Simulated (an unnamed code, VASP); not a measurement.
**One calculation of BaMgSO, two programs**

```xyz
8
Lattice="3.6978 0.0000 0.0000 0.0000 3.6978 0.0000 0.0000 0.0000 10.9239" Properties=species:S:1:pos:R:3 pbc="T T T"
Ba    0.0000    0.0000    0.0238
Ba    1.8489    1.8489    2.9304
O     1.8489    1.8489   -0.3483
O     0.0000    3.6978    3.3025
Mg    3.6978    3.6978    5.4805
Mg    1.8489    1.8489    8.3976
S     1.8489    1.8489    5.7837
S     3.6978    3.6978    8.0944
```

Alike in both runs: functional PBE; k mesh 8 × 8 × 4; occupations gaussian, width 0.03 eV; no spin polarisation.

The unnamed code relaxed the structure, and its values are those at the end. VASP's run is a single point on that final structure, the one shown.

```csv
,VASP,unnamed code
version,VASP 6.6.1,unnamed code
potentials or method,"VASP PAW PBE potentials, release 64 (Ba_sv, O, Mg, S), cutoff 520 eV","scalar-relativistic, plane waves, PAW"
valence electrons in the cell,48,64
```

|  | VASP | unnamed code | unnamed code less VASP |
| --- | --- | --- | --- |
| gap on the k mesh at the Fermi level (eV) | 1.61 | 1.68 | +0.078 |
| least direct gap on the mesh (eV) | 1.61 | 1.68 | +0.078 |
| rms of the force components (eV/Å) | 0.066 | 0.002 | -0.0634 |

With one functional, cell and mesh, what is left measures potentials, basis and numerics. VASP's potentials hold 48 valence electrons a cell and the unnamed code's 64, so a difference there can come from the potentials and not from the codes.

Neither program's run includes spin-orbit coupling.

How long it took:

|  | unnamed code | VASP |
| --- | --- | --- |
| wall time | 42 s | not given |
| run on | 2 threads | 1 core |
| processor | AMD EPYC 7R13 (Zen 3) | AMD EPYC 7R43 (Zen 3) |
| launch command | `dft run input.yaml --threads 2 --pin off --max-ram 32768MiB --backend cpu --events-out ev --progress --plain --runs-dir out` | `mpirun -np 1 vasp_std > vasp.out` |

Each run was timed once on a host shared with other jobs, which can slow it. The unnamed code's time covers its whole relaxation, of 7 steps. The unnamed code was a development build. These times show the scale of the cost.
